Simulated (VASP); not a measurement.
Write the native input for VASP 6.6.1 that does the following.

- Task: relaxation of cell and atoms
- Functional: PBE
- Potentials or basis: VASP PAW PBE potentials, release 64 (Pb_d, F)
- Cutoff: 600 eV
- k mesh: 8 × 8 × 8
- Occupations: gaussian, width 0.02 eV
- Spin: no spin polarisation
- Dipole correction: no
- Further INCAR settings: ALGO = Normal; EDIFF = 1e-07; IBRION = 2; EDIFFG = -0.002; NSW = 100; ISIF = 3

The structure of PbF2 lies in POSCAR:

```
PbF2
1.0
    0.0000000000      2.9579484300      2.9579484300
    2.9579484300      0.0000000000      2.9579484300
    2.9579484300      2.9579484300      0.0000000000
Pb F
1 2
Direct
    0.0000000000      0.0000000000      0.0000000000
    0.7500000000      0.7500000000      0.7500000000
    0.2500000000      0.2500000000      0.2500000000
```

These files were run (other wordings do the same):

INCAR

```
PREC     = Accurate       # precision mode
ENCUT    = 600            # plane-wave cutoff, eV
EDIFF    = 1E-7           # SCF threshold, eV
ISMEAR   = 0              # smearing method
SIGMA    = 0.02           # smearing width, eV
LREAL    = F              # projectors in reciprocal space
LASPH    = T              # aspherical terms in the spheres
NELM     = 120            # most SCF steps
ALGO     = Normal         # electronic algorithm
ISIF     = 3              # what is computed and relaxed
LWAVE    = F              # write WAVECAR
LCHARG   = F              # write CHGCAR
GGA      = PE             # functional
IBRION   = 2              # ionic algorithm
NSW      = 100            # ionic steps
EDIFFG   = -0.002         # ionic threshold
GGA_COMPAT= F            
NELMIN   = 4
```

KPOINTS

```
regular mesh
0
Gamma
  8 8 8
```

Potentials or basis: VASP PAW PBE potentials, release 64 (Pb_d, F).

Command:

```bash
$ cat potpaw_PBE.64/Pb_d/POTCAR potpaw_PBE.64/F/POTCAR > POTCAR
$ mpirun -np 1 vasp_std > vasp.out
```

Results of the run:

| Property | Result |
| --- | --- |
| Relaxed volume | 17.95 Å³/atom |
| Relaxed cell | a = 4.239 Å, b = 4.239 Å, c = 4.239 Å, α = 60.00°, β = 60.00°, γ = 60.00° |
| Space group after relaxing (to 0.1 Å) | Fm-3m (No. 225) |
| Energy gained by relaxing | 6.1 meV/atom |
| Ionic steps | 3 |
| Pressure after relaxing | 0.0 GPa |
| Band gap on the k mesh | 4.42 eV (least direct gap 4.56 eV) |

Caveat: spin-orbit coupling is left out, which moves the levels of the heavy elements.

Wall time 100 s on 1 thread of Intel Xeon 8481C, with other jobs on the host, peak memory 0.22 GiB.
